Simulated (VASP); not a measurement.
A run of VASP 6.6.1 is set up as follows.

INCAR

```
SYSTEM = ZnS
ALGO     = Normal         ! electronic algorithm
EDIFF    = 1E-6           ! SCF threshold, eV
EDIFFG   = -0.002         ! ionic threshold
ENCUT    = 600            ! plane-wave cutoff, eV
GGA      = PS             ! functional
IBRION   = 2              ! ionic algorithm
ISIF     = 3              ! what is computed and relaxed
ISMEAR   = -1             ! smearing method
LASPH    = .True.         ! aspherical terms in the spheres
LCHARG   = .False.        ! write CHGCAR
LREAL    = .False.        ! projectors in reciprocal space
LWAVE    = .False.        ! write WAVECAR
NELM     = 100            ! most SCF steps
NSW      = 100            ! ionic steps
PREC     = Accurate       ! precision mode
SIGMA    = 0.08           ! smearing width, eV
```

The input KPOINTS:

```
k-points
0
Gamma
  16 16 16
  0 0 0
```

The input POSCAR:

```
ZnS
1.0
    0.0000000000      2.7020000000      2.7020000000
    2.7020000000      0.0000000000      2.7020000000
    2.7020000000      2.7020000000      0.0000000000
Zn S
1 1
Direct
    0.7500000000      0.7500000000      0.7500000000
    0.0000000000      0.0000000000      0.0000000000
```

Potentials or basis: VASP PAW PBE potentials, release 64 (Zn, S).

Command:

```console
$ cat potpaw_PBE.64/Zn/POTCAR potpaw_PBE.64/S/POTCAR > POTCAR
$ mpirun -np 1 vasp_std > vasp.out
```

(1) Predict the band gap on the k mesh.

(2) Predict the space group after relaxing (to 0.1 Å).

(3) Predict the relaxed volume.

(4) What does it give for the relaxed cell?

Results:

(1) 2.08 eV.

(2) F-43m (No. 216).

(3) 19.27 Å³/atom.

(4) a = 3.791 Å, b = 3.791 Å, c = 3.791 Å, α = 60.00°, β = 60.00°, γ = 60.00°.

Caveat: the PAW data sets were made with another functional, which shifts forces and pressure a little.

The PBEsol cell relaxation behind this (2 atoms in its input) needed 7.5 min on one MPI rank of virtual AMD Turin. The host was shared with other jobs.
